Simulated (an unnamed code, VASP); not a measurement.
# One calculation of CdTe, two programs

```
CELL_PARAMETERS angstrom
0.00000 3.27996 3.31275
3.27996 0.00000 3.31275
3.27996 3.27996 0.00000
ATOMIC_POSITIONS crystal
Cd 0.00000 0.00000 0.00000
Te 0.25000 0.25000 0.25000
```

Change from the starting cell: uniaxial_z strain +1.0%.

Alike in both runs: task single point; functional HSE06; k mesh 4 × 4 × 4; no spin polarisation.

```csv
,VASP,unnamed code
version,VASP 6.6.1,unnamed code
potentials or method,"VASP PAW PBE potentials, release 64 (Cd, Te)","plane waves, PAW"
plane-wave cutoff (eV),520,420
occupations,"gaussian, width 0.01 eV",fixed
valence electrons in the cell,18,36
```

|  | VASP | unnamed code | unnamed code less VASP |
| --- | --- | --- | --- |
| gap on the k mesh at the Fermi level (eV) | 1.40 | 1.48 | +0.082 |
| pressure (GPa) | -0.2 | -0.2 | +0.02 |
| traceless stress, the component that is largest in VASP (GPa) | -0.13 | -0.13 | 0.000 |

VASP's potentials hold 18 valence electrons a cell and the unnamed code's 36, so a difference there can come from the potentials and not from the codes. The unnamed code's warnings: stress exchange threshold loose, stress scf threshold loose.

Spin-orbit coupling is off throughout.

Cost of the runs:

- unnamed code: 12 s of wall time on 1 NVIDIA H100 GPU, with 2 threads of an AMD EPYC 7R13 (Zen 3).

Each run was timed once on a host shared with other jobs, which can slow it. A time includes anything else that the run computed. The unnamed code was a development build. These times show the scale of the cost.
